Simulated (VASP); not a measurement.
# TePbS4 (P-3m1) in VASP: a series of runs, part 2 of 2

VASP 6.6.1.

## 3. Single point, PBE

Input file INCAR:

```
PREC     = Accurate       # precision mode
ENCUT    = 500            # plane-wave cutoff, eV
EDIFF    = 1E-6           # SCF threshold, eV
ISMEAR   = 0              # smearing method
SIGMA    = 0.15           # smearing width, eV
LREAL    = False          # projectors in reciprocal space
LASPH    = True           # aspherical terms in the spheres
NELM     = 120            # most SCF steps
ALGO     = Normal         # electronic algorithm
ISIF     = 2              # what is computed and relaxed
LWAVE    = False          # write WAVECAR
LCHARG   = False          # write CHGCAR
GGA      = PE             # functional
NBANDS   = 31             # bands
GGA_COMPAT= False
```

Input file KPOINTS:

```
regular mesh
0
Gamma
  4 4 1
```

Input file POSCAR:

```
TePbS4
1.0
    3.8412749933     -0.0000000030      0.0000000000
   -1.9206374940      3.3266417286      0.0000000000
    0.0000000000      0.0000000000     13.3736972198
Te Pb S
1 1 4
Direct
    0.0000000000      0.0000000000      0.5000000000
    0.0000000000      0.0000000000      0.0000000000
    0.6666666667      0.3333333333      0.8839429404
    0.6666666667      0.3333333333      0.3845343925
    0.3333333333      0.6666666667      0.6154656075
    0.3333333333      0.6666666667      0.1160570596
```

Potentials or basis: VASP PAW PBE potentials, release 64 (Te, Pb_d, S).

Launch:

```console
> cat potpaw_PBE.64/Te/POTCAR potpaw_PBE.64/Pb_d/POTCAR potpaw_PBE.64/S/POTCAR > POTCAR
> mpirun -np 1 vasp_std > vasp.out
```

OUTCAR:

```text
PREC = Accurate
   ENCUT = 500
   EDIFF = 1E-6
   ISMEAR = 0
   LREAL = False
   LASPH = True
   NELM = 120
   ISIF = 2
   GGA = PE

 ion  position               nearest neighbor table
   1  0.000  0.000  0.500-   4 2.70   5 2.70   5 2.70   4 2.70   4 2.70   5 2.70
   2  0.000  0.000  0.000-   3 2.71   6 2.71   6 2.71   3 2.71   3 2.71   6 2.71
   3  0.667  0.333  0.884-   2 2.71   2 2.71   2 2.71
   4  0.667  0.333  0.385-   1 2.70   1 2.70   1 2.70
   5  0.333  0.667  0.615-   1 2.70   1 2.70   1 2.70
   6  0.333  0.667  0.116-   2 2.71   2 2.71   2 2.71

  LATTYP: Found a hexagonal cell.
 ALAT       =     3.8412749933
 C/A-ratio  =     3.4815776645

  Lattice vectors:

 A1 = (   3.8412749933,  -0.0000000030,   0.0000000000)
 A2 = (  -1.9206374940,   3.3266417286,   0.0000000000)
 A3 = (   0.0000000000,   0.0000000000,  13.3736972198)

Analysis of symmetry for initial positions (statically):
=====================================================================
 Subroutine PRICEL returns:
 Original cell was already a primitive cell.

 Routine SETGRP: Setting up the symmetry group for a
 hexagonal supercell.

 Subroutine GETGRP returns: Found 12 space group operations
 (whereof 12 operations were pure point group operations)
 out of a pool of 24 trial point group operations.

The static configuration has the point symmetry D_3d.

Analysis of symmetry for dynamics (positions and initial velocities):
=====================================================================
 Subroutine PRICEL returns:
 Original cell was already a primitive cell.

 Routine SETGRP: Setting up the symmetry group for a
 hexagonal supercell.

 Subroutine GETGRP returns: Found 12 space group operations
 (whereof 12 operations were pure point group operations)
 out of a pool of 24 trial point group operations.

The dynamic configuration has the point symmetry D_3d.

 Subroutine INISYM returns: Found 12 space group operations
 (whereof 12 operations are pure point group operations),
 and found     1 'primitive' translations

----------------------------------------------------------------------------------------

                                     Primitive cell

  volume of cell :     170.8964

  direct lattice vectors                    reciprocal lattice vectors
     3.841274993 -0.000000003  0.000000000     0.260330229  0.150301728  0.000000000
    -1.920637494  3.326641729  0.000000000     0.000000000  0.300603456  0.000000000
     0.000000000  0.000000000 13.373697220     0.000000000  0.000000000  0.074773638

  length of vectors
     3.841274993  3.841274993 13.373697220     0.300603456  0.300603456  0.074773638

  position of ions in fractional coordinates (direct lattice)
     0.000000000  0.000000000  0.500000000
     0.000000000  0.000000000  0.000000000
     0.666666667  0.333333333  0.883942940
     0.666666667  0.333333333  0.384534393
     0.333333333  0.666666667  0.615465607
     0.333333333  0.666666667  0.116057060

  ion indices of the primitive-cell ions
   primitive index   ion index
[... 21 lines left out ...]

  Length of vectors
     0.075150864  0.075150864  0.074773638

  Shift w.r.t. Gamma in fractional coordinates (k-lattice)
     0.000000000  0.000000000  0.000000000

 Subroutine IBZKPT returns following result:
 ===========================================

 Found      4 irreducible k-points:

 Following reciprocal coordinates:
            Coordinates               Weight
  0.000000  0.000000  0.000000      1.000000
  0.250000 -0.000000  0.000000      6.000000
  0.500000 -0.000000  0.000000      3.000000
  0.250000  0.250000  0.000000      6.000000
   k-points           NKPTS =      4   k-points in BZ     NKDIM =      4   number of bands    NBANDS=     31
   number of dos      NEDOS =    301   number of ions     NIONS =      6
   total plane-waves  NPLWV =  76832
   dimension x,y,z NGX =    28 NGY =   28 NGZ =   98
   dimension x,y,z NGXF=    56 NGYF=   56 NGZF=  196
   ions per type =               1   1   4
   NGX,Y,Z   is equivalent  to a cutoff of  12.12, 12.12, 12.18 a.u.
   NGXF,Y,Z  is equivalent  to a cutoff of  24.24, 24.24, 24.36 a.u.
 SYSTEM =  unknown system
   PREC   = accura    normal or accurate (medium, high low for compatibility)
   ISTART =      0    job   : 0-new  1-cont  2-samecut
   ICHARG =      2    charge: 1-file 2-atom 10-const
   ISPIN  =      1    spin polarized calculation?
   LNONCOLLINEAR =      F non collinear calculations
   LSORBIT =      F    spin-orbit coupling
   LASPH  =      T    aspherical Exc in radial PAW
   ENCUT  =  500.0 eV  36.75 Ry    6.06 a.u.   7.00  7.00 24.38*2*pi/ulx,y,z
   NELM   =    120;   NELMIN=  2; NELMDL= -5     # of ELM steps
   EDIFF  = 0.1E-05   stopping-criterion for ELM
   LREAL  =      F    real-space projection
   EDIFFG = 0.1E-04   stopping-criterion for IOM
   NSW    =      0    number of steps for IOM
   IBRION =     -1    ionic relax: 0-MD 1-quasi-New 2-CG
   NFREE  =      0    steps in history (QN), initial steepest desc. (CG)
   ISIF   =      2    stress and relaxation
   ISYM   =      2    0-nonsym 1-usesym 2-fastsym
   POTIM  = 0.5000    time-step for ionic-motion
   TEBEG  =    0.0;   TEEND  =   0.0 temperature during run
   PSTRESS=    0.0 pullay stress
   NELECT =      44.0000    total number of electrons
   NUPDOWN=      -1.0000    fix difference up-down
   EMIN   =  10.00;   EMAX   =-10.00  energy-range for DOS
   EFERMI =   0.00;   METHOD = LEGACY
   ISMEAR =     0;   SIGMA  =   0.15  broadening in eV -4-tet -1-fermi 0-gaus
   EFERMI_NEDOS =   21; number of points for ismear=-14 and -15
   IALGO  =     38    algorithm
   IMIX   =      4    mixing-type and parameters
     AMIX     =   0.40;   BMIX     =  1.00
     AMIX_MAG =   1.60;   BMIX_MAG =  1.00
  volume/ion in A,a.u.               =      28.48       192.21
  Fermi-wavevector in a.u.,A,eV,Ry     =   1.041473  1.968099 14.757782  1.084666
  Thomas-Fermi vector in A             =   2.176095
   LORBIT       =      0    0 simple, 1 ext, 2 COOP (PROOUT), +10 PAW based schemes
   GGA     = PE    functional components
   LHFCALC =     F    Hartree Fock is set to
   AEXX    =    0.0000 exact exchange contribution
   IVDW    =     0    specifies the selected vdW correction
   LEPSILON=     F    determine dielectric tensor
   LRPA    =     F    only Hartree local field effects (RPA)
 non-spin polarized calculation
 Gauss-broadening in eV      SIGMA  =   0.15
  energy-cutoff  :      500.00
  volume of cell :      170.90
 maximum number of plane-waves:      4355
 NGX is ok and might be reduce to    28

 number of electron      44.0000002 magnetization

 Free energy of the ion-electron system (eV)
  ---------------------------------------------------
  ext. energy  EPLUGINS =         0.00000000
  ---------------------------------------------------
  free energy    TOTEN  =       -22.72476861 eV

  energy without entropy =      -22.71987816  energy(sigma->0) =      -22.72232339

 E-fermi :   3.1688     XC(G=0):  -8.5299

 val. band max:        2.9307439648   @ k =   0.2500   0.2500   0.0000
 cond. band min:       3.3768941076   @ k =   0.5000  -0.0000   0.0000
 fundamental gap:      0.4461501427
 Fermi energy:         3.1688265738

 k-point     1 :       0.0000    0.0000    0.0000
  band No.  band energies     occupation
      1     -13.4477      2.00000
      2     -13.4477      2.00000
      3     -13.3973      2.00000
      4     -13.3408      2.00000
      5     -13.3408      2.00000
      6     -11.7422      2.00000
[... 125 lines left out ...]
     30       9.4843      0.00000
     31       9.5789      0.00000

------------------------ aborting loop because EDIFF is reached ----------------------------------------

  FORCE on cell =-STRESS in cart. coord.  units (eV):
  Direction    XX          YY          ZZ          XY          YZ          ZX
  --------------------------------------------------------------------------------------
  -------------------------------------------------------------------------------------
  Total        0.0451324      0.0451324     -0.1835627      0.0000000      0.0000000      0.0000000
  in kB        0.4231229      0.4231229     -1.7209259      0.0000000      0.0000000      0.0000000
  external PRESSURE =      -0.2915600 kB  Pullay stress =       0.0000000 kB

 VOLUME and BASIS-vectors are now :
 -----------------------------------------------------------------------------
  energy-cutoff  :      500.00
  volume of cell :      170.90
      direct lattice vectors                 reciprocal lattice vectors
     3.841274993 -0.000000003  0.000000000     0.260330229  0.150301728  0.000000000
    -1.920637494  3.326641729  0.000000000     0.000000000  0.300603456  0.000000000
     0.000000000  0.000000000 13.373697220     0.000000000  0.000000000  0.074773638

 POSITION                                       TOTAL-FORCE (eV/Angst)
 -----------------------------------------------------------------------------------
      0.00000      0.00000      6.68685         0.000000     -0.000000      0.000000
      0.00000      0.00000      0.00000         0.000000     -0.000000      0.000000
      1.92064      1.10888     11.82159        -0.000000     -0.000000      0.004246
      1.92064      1.10888      5.14265        -0.000000      0.000000     -0.039177
      0.00000      2.21776      8.23105         0.000000     -0.000000      0.039177
      0.00000      2.21776      1.55211         0.000000      0.000000     -0.004246
 -----------------------------------------------------------------------------------
    total drift:                               -0.000000     -0.000000      0.000000

  FREE ENERGIE OF THE ION-ELECTRON SYSTEM (eV)
  ---------------------------------------------------
  free  energy   TOTEN  =       -22.7247686106 eV

  energy  without entropy=      -22.7198781649  energy(sigma->0) =      -22.72232339
```

Run time: 33 s. Hardware: 1 thread of Intel Xeon (Emerald Rapids), shared host; peak memory 0.26 GiB.

Results:

* Free energy: -22.7248 eV
* Pressure: 0.0 GPa
* Largest force: 0.039 eV/Å
* Band gap on the k mesh: 0.45 eV (least direct gap 0.90 eV)

Forces on the atoms (eV/Å):
```
Te   0.000  0.000  0.000
Pb   0.000  0.000  0.000
S    0.000  0.000  0.004
S    0.000  0.000 -0.039
S    0.000  0.000  0.039
S    0.000  0.000 -0.004
```

Levels at points of the mesh, in eV from the valence-band top:
```
           k point  band 19  band 20  band 21  band 22  band 23  band 24  band 25  band 26
(0.00, 0.00, 0.00)    -0.81    -0.73    -0.29    -0.29     0.72     0.98     1.80     1.80
(0.50, 0.00, 0.00)    -1.15    -1.09    -0.58    -0.45     0.45     2.12     3.10     3.55
```

Caveat: the k points lie up to 0.47 Å⁻¹ apart; spin-orbit coupling is left out, which moves the levels of the heavy elements; this functional lacks dispersion, which binds layers or chains, so the pressure and a relaxed spacing across them are unreliable. A k mesh can miss the band edges.
